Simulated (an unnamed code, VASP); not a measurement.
**SrMg6Ni: VASP beside the unnamed code**

```
Sr Ni Mg
1.0
     4.48525    0.00000    0.00000
     0.00000    3.12818    7.11880
     0.00000   -3.12818    7.11880
Sr Ni Mg
1 1 6
Direct
  0.50000 0.71824 0.71824
  0.00000 0.89580 0.89580
  0.50000 0.13356 0.13356
  0.50000 0.16521 0.67935
  0.50000 0.67935 0.16521
  0.00000 0.30519 0.30519
  0.00000 0.30494 0.79770
  0.00000 0.79770 0.30494
```

Alike in both runs: task single point; functional PBE; k mesh 6 × 5 × 5; occupations fermi-dirac, width 0.05 eV; collinear spin.

|  | VASP | unnamed code |
| --- | --- | --- |
| version | VASP 6.6.1 | unnamed code |
| potentials or method | VASP PAW PBE potentials, release 64 (Sr_sv, Ni, Mg) | unnamed-code PAW |
| plane-wave cutoff (eV) | 520 | 420 |
| valence electrons in the cell | 32 | 88 |

The unnamed code gave:

* gap on the k mesh at the Fermi level (eV): none
* pressure (GPa): -0.1
* traceless stress, the component that is largest in VASP (GPa): -0.33
* rms of the force components (eV/Å): 0.022
* net moment per atom (μB): 0.00

Q: Which values does VASP return?

A: gap on the k mesh at the Fermi level (eV): none; pressure (GPa): -0.1; traceless stress, the component that is largest in VASP (GPa): -0.34; rms of the force components (eV/Å): 0.021; net moment per atom (μB): 0.00.

Atom by atom the forces differ by 0.003 eV/Å (rms over components). A gap of «none» marks a metal or a gap that the smearing closes. The functional is the same, so the differences come from potentials, cutoffs and numerics. VASP's potentials hold 32 valence electrons a cell and the unnamed code's 88, so a difference there can come from the potentials and not from the codes.

Run times:

- unnamed code: 12 s of wall time on 4 threads of an Intel Xeon 6975P-C (Granite Rapids), started by `dft run input.yaml --threads 4 --pin off --max-ram 10240MiB --backend cpu --events-out ev --progress --plain --runs-dir out`.

Each time is that of a single run on a host shared with other jobs, which can slow it. A run may also have computed things that aren't shown. The unnamed code was a development build. These times show the scale of the cost.
